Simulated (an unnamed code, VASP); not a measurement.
# One calculation of Hf3SiO8, two programs

```xyz
12
Lattice="-3.1176 3.3601 3.3207 3.1176 -3.3601 3.3207 3.1176 3.3601 -3.3207" Properties=species:S:1:pos:R:3 pbc="T T T"
Hf    3.1176    0.0000    0.0000
Hf    1.5624    3.3601    0.0000
Hf    1.5553    0.0000    3.3207
Si    0.0000    0.0000    0.0000
O     4.8853    0.0000    1.2158
O     1.3499    0.0000    1.2158
O     0.0000    4.7693    0.0000
O     0.0000    1.3376    3.3207
O     0.0000    1.9509    0.0000
O     3.1176    2.0225    0.0000
O     1.7677    3.3601    2.1049
O    -1.7677    3.3601    2.1049
```

Alike in both runs: functional PBE; k mesh 4 × 4 × 4; occupations gaussian, width 0.1 eV; no spin polarisation.

The unnamed code relaxed the structure, and its values are those at the end. VASP's run is a single point on that final structure, the one shown.

```csv
,VASP,unnamed code
version,VASP 6.6.1,unnamed code
potentials or method,"VASP PAW PBE potentials, release 64 (Hf_pv, Si, O)","scalar-relativistic, plane waves, PAW"
plane-wave cutoff (eV),520,420
valence electrons in the cell,82,130
```

|  | VASP | unnamed code | unnamed code less VASP |
| --- | --- | --- | --- |
| gap on the k mesh at the Fermi level (eV) | 2.65 | 2.70 | +0.049 |
| least direct gap on the mesh (eV) | 2.65 | 2.70 | +0.049 |
| pressure (GPa) | -2.3 | 0.0 | +2.27 |
| rms of the force components (eV/Å) | 0.075 | 0.002 | -0.0730 |

VASP's potentials hold 82 valence electrons a cell and the unnamed code's 130, so a difference there can come from the potentials and not from the codes.

Neither program's run includes spin-orbit coupling.

Time and hardware:

|  | unnamed code | VASP |
| --- | --- | --- |
| wall time | 60 s | not given |
| run on | 1 thread | 1 core |
| processor | Intel Xeon 6975P-C (Granite Rapids) | Intel Xeon 6975P-C (Granite Rapids) |
| launch command | `dft run input.yaml --threads 1 --pin off --max-ram 2560MiB --backend cpu --events-out ev --progress --plain --runs-dir out` | `mpirun -np 1 vasp_std > vasp.out` |

Each time is that of a single run on a host shared with other jobs, which can slow it. The unnamed code's time covers its whole relaxation, of 9 steps. The unnamed code was a development build.
